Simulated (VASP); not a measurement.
Input of a VASP 6.6.1 run:

The input INCAR:

```
SYSTEM = TaTe
ALGO = Normal
EDIFF = 1E-6
ENCUT = 500
GGA = PE
GGA_COMPAT = .FALSE.
ISIF = 2
ISMEAR = 0
LASPH = .TRUE.
LCHARG = .TRUE.
LELF = .TRUE.
LREAL = .FALSE.
LVHAR = .TRUE.
LWAVE = .FALSE.
NBANDS = 16
NELM = 120
PREC = Accurate
SIGMA = 0.011
```

KPOINTS

```
k-points
0
G
  7 7 7
  0 0 0
```

POSCAR

```
TaTe
1.0
    3.6169455900      0.0000000000      0.0000000000
    0.0000000000      3.6169455900      0.0000000000
    0.0000000000      0.0000000000      3.6169455900
Ta Te
1 1
Direct
    0.0000000000      0.0000000000      0.0000000000
    0.5000000000      0.5000000000      0.5000000000
```

Potentials or basis: VASP PAW PBE potentials, release 64 (Ta_pv, Te).

Launch:

```bash
$ cat potpaw_PBE.64/Ta_pv/POTCAR potpaw_PBE.64/Te/POTCAR > POTCAR
$ mpirun -np 1 vasp_std > vasp.out
```

Task: Estimate the pressure.

Result: -16.6 GPa.

Task: What does it give for the band gap on the k mesh?

Result: Zero (an odd number of electrons rules out a gap without spin polarisation).

Caveat: the cell stands under tension; spin-orbit coupling is left out, which moves the levels of the heavy elements; an odd number of electrons without spin polarisation forces a metal; a magnetic or distorted state may lie lower.

The PBE single point behind this (2 atoms in its input) needed 27 s on one MPI rank of Intel Xeon (Emerald Rapids). The host was shared with other jobs, which can slow a run.
